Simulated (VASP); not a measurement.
# Si (Fd-3m) in VASP: further runs, part 2 of 2

VASP 6.6.1.

## (3) Single point, LDA

This run uses another cell than the first one, of 19.56 Å³/atom.

File INCAR:

```
PREC = Accurate
ENCUT = 500
EDIFF = 1E-6
ISMEAR = -1
SIGMA = 0.02
LREAL = F
LASPH = T
NELM = 120
ALGO = Normal
ISIF = 2
LWAVE = F
LCHARG = T
GGA = CA
LELF = T
LVHAR = T
NBANDS = 11
GGA_COMPAT = F
```

File KPOINTS:

```
Automatic mesh
0
Gamma
  13 13 13
```

File POSCAR:

```
Si
1.0
    0.0000000000      2.6943558603      2.6943558603
    2.6943558603      0.0000000000      2.6943558603
    2.6943558603      2.6943558603      0.0000000000
Si
2
Direct
    0.2500000000      0.2500000000      0.2500000000
    0.0000000000      0.0000000000      0.0000000000
```

Potentials or basis: VASP PAW LDA potentials, release 64 (Si).

Launch:

```
cat potpaw_LDA.64/Si/POTCAR > POTCAR
mpirun -np 1 vasp_std > vasp.out
```

OUTCAR:

```text
PREC = Accurate
   ENCUT = 500
   EDIFF = 1E-6
   ISMEAR = -1
   LREAL = F
   LASPH = T
   NELM = 120
   ISIF = 2
   GGA = CA

 ion  position               nearest neighbor table
   1  0.250  0.250  0.250-   2 2.33   2 2.33   2 2.33   2 2.33
   2  0.000  0.000  0.000-   1 2.33   1 2.33   1 2.33   1 2.33

  LATTYP: Found a face centered cubic cell.
 ALAT       =     5.3887117206

  Lattice vectors:

 A1 = (   0.0000000000,   2.6943558603,   2.6943558603)
 A2 = (   2.6943558603,   0.0000000000,   2.6943558603)
 A3 = (   2.6943558603,   2.6943558603,   0.0000000000)

Analysis of symmetry for initial positions (statically):
=====================================================================
 Subroutine PRICEL returns:
 Original cell was already a primitive cell.

 Routine SETGRP: Setting up the symmetry group for a
 face centered cubic supercell.

 Subroutine GETGRP returns: Found 48 space group operations
 (whereof 24 operations were pure point group operations)
 out of a pool of 48 trial point group operations.

The static configuration has the point symmetry T_d .
 The point group associated with its full space group is O_h .

Analysis of symmetry for dynamics (positions and initial velocities):
=====================================================================
 Subroutine PRICEL returns:
 Original cell was already a primitive cell.

 Routine SETGRP: Setting up the symmetry group for a
 face centered cubic supercell.

 Subroutine GETGRP returns: Found 48 space group operations
 (whereof 24 operations were pure point group operations)
 out of a pool of 48 trial point group operations.

The dynamic configuration has the point symmetry T_d .
 The point group associated with its full space group is O_h .

 Subroutine INISYM returns: Found 48 space group operations
 (whereof 24 operations are pure point group operations),
 and found     1 'primitive' translations

----------------------------------------------------------------------------------------

                                     Primitive cell

  volume of cell :      39.1196

  direct lattice vectors                    reciprocal lattice vectors
     0.000000000  2.694355860  2.694355860    -0.185573111  0.185573111  0.185573111
     2.694355860  0.000000000  2.694355860     0.185573111 -0.185573111  0.185573111
     2.694355860  2.694355860  0.000000000     0.185573111  0.185573111 -0.185573111

  length of vectors
     3.810394599  3.810394599  3.810394599     0.321422057  0.321422057  0.321422057

  position of ions in fractional coordinates (direct lattice)
     0.250000000  0.250000000  0.250000000
     0.000000000  0.000000000  0.000000000

  ion indices of the primitive-cell ions
   primitive index   ion index
                 1           1
                 2           2

----------------------------------------------------------------------------------------

 KPOINTS: Automatic mesh

Automatic generation of k-mesh.
 Grid dimensions read from file:
 generate k-points for:   13   13   13

 Generating k-lattice:

[... 20 lines left out ...]
  0.153846  0.000000  0.000000      8.000000
  0.230769  0.000000  0.000000      8.000000
  0.307692  0.000000  0.000000      8.000000
  0.384615  0.000000  0.000000      8.000000
[... 16 lines left out ...]
  0.384615  0.153846  0.000000     24.000000
  0.461538  0.153846  0.000000     24.000000
 [... further k-points ...]
   k-points           NKPTS =     84   k-points in BZ     NKDIM =     84   number of bands    NBANDS=     11
   number of dos      NEDOS =    301   number of ions     NIONS =      2
   total plane-waves  NPLWV =  21952
   dimension x,y,z NGX =    28 NGY =   28 NGZ =   28
   dimension x,y,z NGXF=    56 NGYF=   56 NGZF=   56
   ions per type =               2
   NGX,Y,Z   is equivalent  to a cutoff of  12.22, 12.22, 12.22 a.u.
   NGXF,Y,Z  is equivalent  to a cutoff of  24.43, 24.43, 24.43 a.u.
 SYSTEM =  unknown system
   PREC   = accura    normal or accurate (medium, high low for compatibility)
   ISTART =      0    job   : 0-new  1-cont  2-samecut
   ICHARG =      2    charge: 1-file 2-atom 10-const
   ISPIN  =      1    spin polarized calculation?
   LNONCOLLINEAR =      F non collinear calculations
   LSORBIT =      F    spin-orbit coupling
   LASPH  =      T    aspherical Exc in radial PAW
   ENCUT  =  500.0 eV  36.75 Ry    6.06 a.u.   6.95  6.95  6.95*2*pi/ulx,y,z
   NELM   =    120;   NELMIN=  2; NELMDL= -5     # of ELM steps
   EDIFF  = 0.1E-05   stopping-criterion for ELM
   LREAL  =      F    real-space projection
   EDIFFG = 0.1E-04   stopping-criterion for IOM
   NSW    =      0    number of steps for IOM
   IBRION =     -1    ionic relax: 0-MD 1-quasi-New 2-CG
   NFREE  =      0    steps in history (QN), initial steepest desc. (CG)
   ISIF   =      2    stress and relaxation
   ISYM   =      2    0-nonsym 1-usesym 2-fastsym
   POTIM  = 0.5000    time-step for ionic-motion
   TEBEG  =    0.0;   TEEND  =   0.0 temperature during run
   PSTRESS=    0.0 pullay stress
   NELECT =       8.0000    total number of electrons
   NUPDOWN=      -1.0000    fix difference up-down
   EMIN   =  10.00;   EMAX   =-10.00  energy-range for DOS
   EFERMI =   0.00;   METHOD = LEGACY
   ISMEAR =    -1;   SIGMA  =   0.02  broadening in eV -4-tet -1-fermi 0-gaus
   EFERMI_NEDOS =   21; number of points for ismear=-14 and -15
   IALGO  =     38    algorithm
   IMIX   =      4    mixing-type and parameters
     AMIX     =   0.40;   BMIX     =  1.00
     AMIX_MAG =   1.60;   BMIX_MAG =  1.00
  volume/ion in A,a.u.               =      19.56       132.00
  Fermi-wavevector in a.u.,A,eV,Ry     =   0.964510  1.822659 12.657210  0.930279
  Thomas-Fermi vector in A             =   2.094147
   LORBIT       =      0    0 simple, 1 ext, 2 COOP (PROOUT), +10 PAW based schemes
   GGA     = CA    functional components
   LHFCALC =     F    Hartree Fock is set to
   AEXX    =    0.0000 exact exchange contribution
   IVDW    =     0    specifies the selected vdW correction
   LEPSILON=     F    determine dielectric tensor
   LRPA    =     F    only Hartree local field effects (RPA)
 non-spin polarized calculation
  energy-cutoff  :      500.00
  volume of cell :       39.12
 maximum number of plane-waves:      1010
   NGX = 13   NGY = 13   NGZ = 13

 number of electron       8.0000001 magnetization

 Free energy of the ion-electron system (eV)
  ---------------------------------------------------
  ext. energy  EPLUGINS =         0.00000000
  ---------------------------------------------------
  free energy    TOTEN  =       -11.91903686 eV

  energy without entropy =      -11.91903683  energy(sigma->0) =      -11.91903684

 E-fermi :   6.2263     XC(G=0):  -9.6936

 val. band max:        6.0095168840   @ k =   0.0000   0.0000   0.0000
 cond. band min:       6.4693725020   @ k =   0.4615   0.4615   0.0000
 fundamental gap:      0.4598556181
 Fermi energy:         6.2262531195

 k-point     1 :       0.0000    0.0000    0.0000
  band No.  band energies     occupation
      1      -6.1081      2.00000
      2       6.0095      1.99996
      3       6.0095      1.99996
      4       6.0095      1.99996
      5       8.5435      0.00000
      6       8.5435      0.00000
      7       8.5435      0.00000
      8       9.4872      0.00000
      9      13.7493      0.00000
     10      13.7493      0.00000
     11      13.7869      0.00000
[... 309 lines left out ...]
 k-point    24 :       0.4615    0.1538    0.0000
  band No.  band energies     occupation
      1      -3.8271      2.00000
      2      -0.3758      2.00000
      3       3.4604      2.00000
      4       4.2230      2.00000
      5       8.0164      0.00000
      6       9.9448      0.00000
      7      10.5535      0.00000
      8      12.0316      0.00000
      9      15.3986      0.00000
     10      16.8259      0.00000
     11      17.6219      0.00000

 [... further k-points ...]

------------------------ aborting loop because EDIFF is reached ----------------------------------------

  FORCE on cell =-STRESS in cart. coord.  units (eV):
  Direction    XX          YY          ZZ          XY          YZ          ZX
  --------------------------------------------------------------------------------------
  -------------------------------------------------------------------------------------
  Total        0.1882135      0.1882135      0.1882135      0.0000000      0.0000000     -0.0000000
  in kB        7.7084406      7.7084406      7.7084406      0.0000000      0.0000000     -0.0000000
  external PRESSURE =       7.7084406 kB  Pullay stress =       0.0000000 kB

 VOLUME and BASIS-vectors are now :
 -----------------------------------------------------------------------------
  energy-cutoff  :      500.00
  volume of cell :       39.12
      direct lattice vectors                 reciprocal lattice vectors
     0.000000000  2.694355860  2.694355860    -0.185573111  0.185573111  0.185573111
     2.694355860  0.000000000  2.694355860     0.185573111 -0.185573111  0.185573111
     2.694355860  2.694355860  0.000000000     0.185573111  0.185573111 -0.185573111

 POSITION                                       TOTAL-FORCE (eV/Angst)
 -----------------------------------------------------------------------------------
      1.34718      1.34718      1.34718        -0.000000      0.000000      0.000000
      0.00000      0.00000      0.00000         0.000000     -0.000000     -0.000000
 -----------------------------------------------------------------------------------
    total drift:                                0.000000      0.000000     -0.000000

  FREE ENERGIE OF THE ION-ELECTRON SYSTEM (eV)
  ---------------------------------------------------
  free  energy   TOTEN  =       -11.9190368589 eV

  energy  without entropy=      -11.9190368307  energy(sigma->0) =      -11.91903684
```

stdout:

```text
POSCAR found type information on POSCAR Si
 POSCAR found :  1 types and       2 ions
 scaLAPACK will be used
 LDA part: xc-table for (Slater(with rela. corr.)+CA(PZ))
 , standard interpolation
 POSCAR, INCAR and KPOINTS ok, starting setup
 FFT: planning ... GRIDC
 FFT: planning ... GRID_SOFT
 FFT: planning ... GRID
 WAVECAR not read
 entering main loop
```

It took 24 s on 1 thread of Intel Xeon (Emerald Rapids), shared host; peak memory 0.15 GiB.

What came out:

| Item | Value |
| --- | --- |
| Free energy | -11.9190 eV |
| Pressure | 0.8 GPa |
| Band gap on the k mesh | 0.46 eV (least direct gap 2.53 eV) |

Caveat: an odd mesh through Γ misses points on the zone boundary, where band edges can lie.
